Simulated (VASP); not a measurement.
## Al2O3: single point with revPBE

Al2O3:

```xyz
5
Lattice="1.5008 0.8665 5.7667 -1.5008 0.8665 5.7667 0.0000 -1.7330 5.7667" Properties=species:S:1:pos:R:3 pbc="T T T"
Al    0.0000    0.0000   14.1623
Al    0.0000    0.0000    5.3066
O     0.0000    0.0000   16.8128
O     0.0000    0.0000    7.2293
O     0.0000    0.0000    3.3475
```

* Program: VASP 6.6.1
* Task: single point
* Functional: revPBE
* Potentials or basis: VASP PAW PBE potentials, release 64 (Al, O)
* Cutoff: 600 eV
* k mesh: 3 × 3 × 3
* Occupations: gaussian, width 0.1 eV
* Spin: no spin polarisation
* Dipole correction: no
* Further INCAR settings: ALGO = Normal; EDIFF = 1e-06; NBANDS = 20

The pressure is 12.5 GPa and the largest force is 4.136 eV/Å. The band gap on the k mesh is 4.14 eV.

Forces on the atoms (eV/Å):
```
Al   0.000  0.000 -4.136
Al   0.000  0.000  2.148
O    0.000  0.000 -0.968
O    0.000  0.000  1.201
O    0.000  0.000  1.755
```

Stress tensor (GPa, compression positive):
```
17.12  0.00  0.00
 0.00 17.12  0.00
 0.00  0.00  3.20
```

Levels at points of the mesh, in eV from the valence-band top:
```csv
k point,band 8,band 9,band 10,band 11,band 12,band 13,band 14,band 15,band 16,band 17
"(0.00, 0.00, 0.00)",-3.08,-3.08,-0.12,0.00,0.00,4.14,7.22,8.39,12.13,12.13
```

It took 46 s on 1 thread of Intel(R) Xeon(R) Platinum 8375C CPU @ 2.90GHz (Ice Lake) (shared host), peak memory 0.29 GiB.

Caveat: the k points lie up to 0.81 Å⁻¹ apart; the PAW data sets were made with another functional, which shifts forces and pressure a little.
